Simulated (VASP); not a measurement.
# Pt in VASP: a series of runs, part 2 of 2

VASP 6.6.1. Earlier steps stand in the parts before.

### Step 4. Single point, LDA (atoms displaced along several vibrational modes)

Input file INCAR:

```
PREC = Accurate
ENCUT = 520
EDIFF = 1E-6
ISMEAR = 0
SIGMA = 0.15
LREAL = False
LASPH = True
NELM = 100
ALGO = Fast
ISIF = 2
LWAVE = False
LCHARG = False
NBANDS = 28
```

Input file KPOINTS:

```
regular mesh
0
Gamma
  18 18 6
```

Input file POSCAR:

```
Pt
1.0
    2.7082945870      0.0000000000      0.0000000000
   -1.3541472935      2.3454519133      0.0000000000
    0.0000000000      0.0000000000      9.3530207388
Pt
4
Direct
    0.6242086218      0.3444186171      0.3750000000
    0.6242086218      0.3444186171      0.8750000000
    0.3757913782      0.6555813829      0.1250000000
    0.3757913782      0.6555813829      0.6250000000
```

Potentials or basis: VASP PAW LDA potentials, release 64 (Pt).

On the command line:

```
> cat potpaw_LDA.64/Pt/POTCAR > POTCAR
> mpirun -np 1 vasp_std > vasp.out
```

OUTCAR:

```text
PREC = Accurate
   ENCUT = 520
   EDIFF = 1E-6
   ISMEAR = 0
   LREAL = False
   LASPH = True
   NELM = 100
   ISIF = 2

 ion  position               nearest neighbor table
   1  0.624  0.344  0.375-   3 2.68   4 2.68   3 2.85   4 2.85   3 2.93   4 2.93
   2  0.624  0.344  0.875-   3 2.68   4 2.68   3 2.85   4 2.85   3 2.93   4 2.93
   3  0.376  0.656  0.125-   1 2.68   2 2.68   1 2.85   2 2.85   1 2.93   2 2.93
   4  0.376  0.656  0.625-   1 2.68   2 2.68   1 2.85   2 2.85   1 2.93   2 2.93

  LATTYP: Found a hexagonal cell.
 ALAT       =     2.7082945870
 C/A-ratio  =     3.4534724486

  Lattice vectors:

 A1 = (   2.7082945870,   0.0000000000,   0.0000000000)
 A2 = (  -1.3541472935,   2.3454519133,   0.0000000000)
 A3 = (   0.0000000000,   0.0000000000,   9.3530207388)

Analysis of symmetry for initial positions (statically):
=====================================================================
 Subroutine PRICEL returns following result:

  LATTYP: Found a hexagonal cell.
 ALAT       =     2.7082945870
 C/A-ratio  =     1.7267362243

  Lattice vectors:

 A1 = (   2.7082945870,   0.0000000000,   0.0000000000)
 A2 = (  -1.3541472935,   2.3454519133,   0.0000000000)
 A3 = (   0.0000000000,   0.0000000000,   4.6765103694)

   2 primitive cells build up your supercell.

 Routine SETGRP: Setting up the symmetry group for a
 hexagonal supercell.

 Subroutine GETGRP returns: Found  4 space group operations
 (whereof  2 operations were pure point group operations)
 out of a pool of 24 trial point group operations.

The static configuration has the point symmetry S_2 .
 The point group associated with its full space group is C_2h.

Analysis of symmetry for dynamics (positions and initial velocities):
=====================================================================
 Subroutine PRICEL returns following result:

  LATTYP: Found a hexagonal cell.
 ALAT       =     2.7082945870
 C/A-ratio  =     1.7267362243

  Lattice vectors:

 A1 = (   2.7082945870,   0.0000000000,   0.0000000000)
 A2 = (  -1.3541472935,   2.3454519133,   0.0000000000)
 A3 = (   0.0000000000,   0.0000000000,   4.6765103694)

   2 primitive cells build up your supercell.

 Routine SETGRP: Setting up the symmetry group for a
 hexagonal supercell.

 Subroutine GETGRP returns: Found  4 space group operations
 (whereof  2 operations were pure point group operations)
 out of a pool of 24 trial point group operations.

The dynamic configuration has the point symmetry S_2 .
 The point group associated with its full space group is C_2h.

 Subroutine INISYM returns: Found  4 space group operations
 (whereof  2 operations are pure point group operations),
 and found     2 'primitive' translations

----------------------------------------------------------------------------------------

                                     Primitive cell

  volume of cell :      29.7060

  direct lattice vectors                    reciprocal lattice vectors
     2.708294587  0.000000000  0.000000000     0.369236052  0.213178534  0.000000000
[... 27 lines left out ...]
     0.000000000  0.023686504  0.000000000     0.000000000  0.055555556  0.000000000
     0.000000000  0.000000000  0.017819555     0.000000000  0.000000000  0.166666667

  Length of vectors
     0.023686504  0.023686504  0.017819555

  Shift w.r.t. Gamma in fractional coordinates (k-lattice)
     0.000000000  0.000000000  0.000000000

 Subroutine IBZKPT returns following result:
 ===========================================

 Found    656 irreducible k-points:

 Following reciprocal coordinates:
            Coordinates               Weight
  0.000000  0.000000  0.000000      1.000000
  0.055556  0.000000  0.000000      2.000000
  0.000000  0.055556  0.000000      2.000000
 -0.055556  0.055556  0.000000      2.000000
  0.111111  0.000000  0.000000      2.000000
  0.000000  0.111111  0.000000      2.000000
[... 16 lines left out ...]
  0.444444 -0.000000  0.000000      2.000000
  0.000000  0.444444  0.000000      2.000000
 [... further k-points ...]
   k-points           NKPTS =    656   k-points in BZ     NKDIM =    656   number of bands    NBANDS=     28
   number of dos      NEDOS =    301   number of ions     NIONS =      4
   total plane-waves  NPLWV =  28000
   dimension x,y,z NGX =    20 NGY =   20 NGZ =   70
   dimension x,y,z NGXF=    40 NGYF=   40 NGZF=  140
   ions per type =               4
   NGX,Y,Z   is equivalent  to a cutoff of  12.28, 12.28, 12.44 a.u.
   NGXF,Y,Z  is equivalent  to a cutoff of  24.55, 24.55, 24.88 a.u.
 SYSTEM =  unknown system
   PREC   = accura    normal or accurate (medium, high low for compatibility)
   ISTART =      0    job   : 0-new  1-cont  2-samecut
   ICHARG =      2    charge: 1-file 2-atom 10-const
   ISPIN  =      1    spin polarized calculation?
   LNONCOLLINEAR =      F non collinear calculations
   LSORBIT =      F    spin-orbit coupling
   LASPH  =      T    aspherical Exc in radial PAW
   ENCUT  =  520.0 eV  38.22 Ry    6.18 a.u.   5.04  5.04 17.39*2*pi/ulx,y,z
   NELM   =    100;   NELMIN=  2; NELMDL= -5     # of ELM steps
   EDIFF  = 0.1E-05   stopping-criterion for ELM
   LREAL  =      F    real-space projection
   EDIFFG = 0.1E-04   stopping-criterion for IOM
   NSW    =      0    number of steps for IOM
   IBRION =     -1    ionic relax: 0-MD 1-quasi-New 2-CG
   NFREE  =      0    steps in history (QN), initial steepest desc. (CG)
   ISIF   =      2    stress and relaxation
   ISYM   =      2    0-nonsym 1-usesym 2-fastsym
   POTIM  = 0.5000    time-step for ionic-motion
   TEBEG  =    0.0;   TEEND  =   0.0 temperature during run
   PSTRESS=    0.0 pullay stress
   NELECT =      40.0000    total number of electrons
   NUPDOWN=      -1.0000    fix difference up-down
   EMIN   =  10.00;   EMAX   =-10.00  energy-range for DOS
   EFERMI =   0.00;   METHOD = LEGACY
   ISMEAR =     0;   SIGMA  =   0.15  broadening in eV -4-tet -1-fermi 0-gaus
   EFERMI_NEDOS =   21; number of points for ismear=-14 and -15
   IALGO  =     68    algorithm
   IMIX   =      4    mixing-type and parameters
     AMIX     =   0.40;   BMIX     =  1.00
     AMIX_MAG =   1.60;   BMIX_MAG =  1.00
  volume/ion in A,a.u.               =      14.85       100.23
  Fermi-wavevector in a.u.,A,eV,Ry     =   1.434840  2.711454 28.011198  2.058765
  Thomas-Fermi vector in A             =   2.554204
   LORBIT       =      0    0 simple, 1 ext, 2 COOP (PROOUT), +10 PAW based schemes
   GGA     = CA    functional components
   LHFCALC =     F    Hartree Fock is set to
   AEXX    =    0.0000 exact exchange contribution
   IVDW    =     0    specifies the selected vdW correction
   LEPSILON=     F    determine dielectric tensor
   LRPA    =     F    only Hartree local field effects (RPA)
 non-spin polarized calculation
 RMM-DIIS sequential band-by-band and
 Gauss-broadening in eV      SIGMA  =   0.15
  energy-cutoff  :      520.00
  volume of cell :       59.41
 maximum number of plane-waves:      1629
   NGX = 11   NGY = 11   NGZ = 35

 number of electron      39.9999996 magnetization

 Free energy of the ion-electron system (eV)
  ---------------------------------------------------
  ext. energy  EPLUGINS =         0.00000000
  ---------------------------------------------------
  free energy    TOTEN  =       -29.77700774 eV

  energy without entropy =      -29.71329153  energy(sigma->0) =      -29.74514964

 E-fermi :  11.4128     XC(G=0): -13.7684

 val. band max:       11.4128058113   @ k =   0.3889   0.0000   0.1667
 cond. band min:      11.4129466685   @ k =   0.4444   0.4444   0.5000
 fundamental gap:      0.0001408572
 Fermi energy:        11.4128499224

 k-point     1 :       0.0000    0.0000    0.0000
  band No.  band energies     occupation
      1       1.0231      2.00000
      2       2.8595      2.00000
      3       2.8595      2.00000
      4       3.7439      2.00000
      5       6.8146      2.00000
      6       6.9470      2.00000
[... 733 lines left out ...]
     27      18.9261      0.00000
     28      19.9369      0.00000

 [... further k-points ...]
[... 5 lines left out ...]
  --------------------------------------------------------------------------------------
  -------------------------------------------------------------------------------------
  Total        0.7752251      0.0815476      1.3860857     -0.4607365      0.0000000      0.0000000
  in kB       20.9056704      2.1991112     37.3788841    -12.4247837      0.0000000      0.0000000
  external PRESSURE =      20.1612219 kB  Pullay stress =       0.0000000 kB

 VOLUME and BASIS-vectors are now :
 -----------------------------------------------------------------------------
  energy-cutoff  :      520.00
  volume of cell :       59.41
      direct lattice vectors                 reciprocal lattice vectors
     2.708294587  0.000000000  0.000000000     0.369236052  0.213178534  0.000000000
    -1.354147294  2.345451913  0.000000000     0.000000000  0.426357068  0.000000000
     0.000000000  0.000000000  9.353020739     0.000000000  0.000000000  0.106917329

 POSITION                                       TOTAL-FORCE (eV/Angst)
 -----------------------------------------------------------------------------------
      1.22415      0.80782      3.50738         0.111914     -0.198565      0.000000
      1.22415      0.80782      8.18389         0.111914     -0.198565      0.000000
      0.13000      1.53763      1.16913        -0.111914      0.198565     -0.000000
      0.13000      1.53763      5.84564        -0.111914      0.198565     -0.000000
 -----------------------------------------------------------------------------------
    total drift:                               -0.000000      0.000000      0.000000

  FREE ENERGIE OF THE ION-ELECTRON SYSTEM (eV)
  ---------------------------------------------------
  free  energy   TOTEN  =       -29.7770077450 eV

  energy  without entropy=      -29.7132915276  energy(sigma->0) =      -29.74514964
```

stdout:

```text
POSCAR found type information on POSCAR Pt
 POSCAR found :  1 types and       4 ions
 scaLAPACK will be used
 LDA part: xc-table for (Slater(with rela. corr.)+CA(PZ))
 , standard interpolation
 POSCAR, INCAR and KPOINTS ok, starting setup
 FFT: planning ... GRIDC
 FFT: planning ... GRID_SOFT
 FFT: planning ... GRID
 WAVECAR not read
 entering main loop
```

Run time: 25 min. Hardware: 1 thread of Intel Xeon 8259CL, shared host; peak memory 0.79 GiB.

Results:

```yaml
Free_energy: -29.7770 eV
Pressure: 2.0 GPa
Largest_force: 0.228 eV/Å
Band_gap_on_the_k_mesh: zero (bands 20 and 21 overlap by 1.49 eV)
```

Forces in eV/Å, atoms in the order of the input:
```
Pt   0.112 -0.199  0.000
Pt   0.112 -0.199  0.000
Pt  -0.112  0.199  0.000
Pt  -0.112  0.199  0.000
```

Caveat: the cell differs from its parent crystal (atoms displaced along several vibrational modes); spin-orbit coupling is left out, which moves the levels of the heavy elements.

### Step 5. Summary

```csv
cell,further INCAR settings,gap on the mesh (eV),pressure (GPa),largest force (eV/Å)
"as given, atomic positions A",ALGO = Fast; EDIFF = 1e-07; NBANDS = 28,none,1.2,0.15
"as given, atomic positions B",ALGO = Fast; EDIFF = 1e-06; NBANDS = 28,none,1.2,0.14
"as given, atomic positions C",ALGO = Fast; EDIFF = 1e-06; NBANDS = 28,none,2.0,0.23
```

Alike in all rows: task single point; level LDA; potentials or basis VASP PAW LDA potentials, release 64 (Pt); no spin polarisation; k mesh 18 × 18 × 6; cutoff (eV) 520; smearing gaussian 0.15 eV.

Caveats: spin-orbit coupling is left out, which moves the levels of the heavy elements.

Absolute energies hang on the potentials; compare differences alone.
